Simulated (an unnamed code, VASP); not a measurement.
**Two plane-wave programs on WS2**

The input INCAR:

```
SYSTEM = WS2
PREC = Accurate
ENCUT = 520
EDIFF = 1E-6
ISMEAR = 0
SIGMA = 0.05
LREAL = .FALSE.
LASPH = .TRUE.
NELM = 60
ALGO = Normal
ISIF = 2
LWAVE = .FALSE.
LCHARG = .TRUE.
GGA = PS
IVDW = 12
LELF = .TRUE.
LVHAR = .TRUE.
NBANDS = 20
```

File KPOINTS:

```
regular mesh
0
G
  12 12 12
  0 0 0
```

Contents of POSCAR:

```
WS2
1.0
    1.5815724761      0.9131212948      5.6845642714
   -1.5815724761      0.9131212948      5.6845642714
    0.0000000000     -1.8262425896      5.6845642714
W S
1 2
Direct
    0.9993606434      0.9993606434      0.9993606434
    0.7554860797      0.7554860797      0.7554860797
    0.5764532769      0.5764532769      0.5764532769
```

Input for the unnamed code:

```yaml
crystal:
  lattice:
    - [1.5815724761, 0.9131212948, 5.6845642714]
    - [-1.5815724761, 0.9131212948, 5.6845642714]
    - [0.0, -1.8262425896, 5.6845642714]
  atoms:
    - { symbol: W, position: [0.9993606434, 0.9993606434, 0.9993606434] }
    - { symbol: S, position: [0.7554860797, 0.7554860797, 0.7554860797] }
    - { symbol: S, position: [0.5764532769, 0.5764532769, 0.5764532769] }
basis:
  ecutwfc: 420
kpoints:
  mp_grid: { grid: [12, 12, 12] }
hamiltonian:
  xc: pbesol
  dispersion: d3bj
scf:
  occupations: { method: gaussian, width: 0.05 }
output:
  forces: true
  stress: true
  eigenvalues: true
  write_density: true
  write_potential: true
  elf: true
  volumetric_format: npy
```

Alike in both runs: task single point; functional PBEsol; dispersion D3(BJ); k mesh 12 × 12 × 12; occupations gaussian, width 0.05 eV; no spin polarisation.

```csv
,VASP,unnamed code
version,VASP 6.6.1,unnamed code
potentials or method,"VASP PAW PBE potentials, release 64 (W_sv, S)","scalar-relativistic, plane waves, PAW"
plane-wave cutoff (eV),520,420
valence electrons in the cell,26,26
```

```csv
,VASP,unnamed code,unnamed code less VASP
gap on the k mesh at the Fermi level (eV),0.59,0.56,-0.026
least direct gap on the mesh (eV),1.75,1.75,-0.005
pressure (GPa),0.8,0.6,-0.16
"traceless stress, the component that is largest in VASP (GPa)",5.59,5.53,-0.063
rms of the force components (eV/Å),0.244,0.236,-0.0079
```

VASP's potentials were made for PBE, not for PBEsol. Atom by atom the forces differ by 0.008 eV/Å (rms over components).

Neither program's run includes spin-orbit coupling.

Cost of the runs:

|  | unnamed code | VASP |
| --- | --- | --- |
| wall time | 21 s | not given |
| run on | 1 thread | 1 core |
| processor | AMD EPYC 7R43 (Zen 3) | AMD EPYC 9R45 (Zen 5) |
| launch command | `dft run input.yaml --threads 1 --pin off --max-ram 2560MiB --backend cpu --events-out ev --progress --plain --runs-dir out` | `mpirun -np 1 vasp_std > vasp.out` |

Each run was timed once on a host shared with other jobs, which can slow it. A run may also have computed things that aren't shown. The unnamed code was a development build. These times show the scale of the cost.
